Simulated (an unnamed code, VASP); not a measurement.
One calculation of In, two programs

```
In
1.0
     1.92502   -5.98955    0.00000
     1.92502    5.98955    0.00000
     0.00000    0.00000    4.99595
In
4
Direct
  0.13241 0.86759 0.00016
  0.63241 0.36759 0.49984
  0.86759 0.13241 0.99984
  0.36759 0.63241 0.50016
```

Alike in both runs: functional PBE; k mesh 6 × 6 × 4; occupations gaussian, width 0.1 eV; no spin polarisation.

The unnamed code relaxed the structure, and its values are those at the end. VASP's run is a single point on that final structure, the one shown.

|  | VASP | unnamed code |
| --- | --- | --- |
| version | VASP 6.6.1 | unnamed code |
| potentials or method | VASP PAW PBE potentials, release 64 (In_d) | scalar-relativistic, plane waves, PAW |
| plane-wave cutoff (eV) | 520 | 420 |
| valence electrons in the cell | 52 | 52 |

```tsv
	VASP	unnamed code	unnamed code less VASP
gap on the k mesh at the Fermi level (eV)	none	none	-
pressure (GPa)	-0.1	-0.1	+0.01
```

A gap of «none» marks a metal or a gap that the smearing closes.
